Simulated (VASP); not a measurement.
Input of a VASP 6.6.1 run:

The input INCAR:

```
PREC = Accurate
ENCUT = 520
EDIFF = 1E-8
ISMEAR = -1
SIGMA = 0.03
LREAL = F
LASPH = T
NELM = 80
ALGO = Normal
ISIF = 2
LWAVE = F
LCHARG = F
GGA = PE
LEFG = T
NBANDS = 8
```

Contents of KPOINTS:

```
regular mesh
0
Gamma
  15 15 15
```

File POSCAR:

```
C
1.0
    1.7873222511      0.0000000000      0.0000000000
    0.0000000000      1.7873222511      0.0000000000
    0.0000000000      0.0000000000      1.7873222511
C
1
Direct
    0.0000000000      0.0000000000      0.0000000000
```

Potentials or basis: VASP PAW PBE potentials, release 64 (C).

Launch:

```bash
$ cat potpaw_PBE.64/C/POTCAR > POTCAR
$ mpirun -np 1 vasp_std > vasp.out
```

Problem. Predict the pressure.

Solution. -5.6 GPa.

Problem. Predict the band gap on the k mesh.

Solution. Zero (bands 2 and 3 overlap by 11.45 eV).

Caveat: the cell stands under tension.

The VASP run behind this took 1.7 s (wall time) on one MPI rank of Intel Xeon 6975P-C (Granite Rapids). The host was shared with other jobs, which can slow a run.
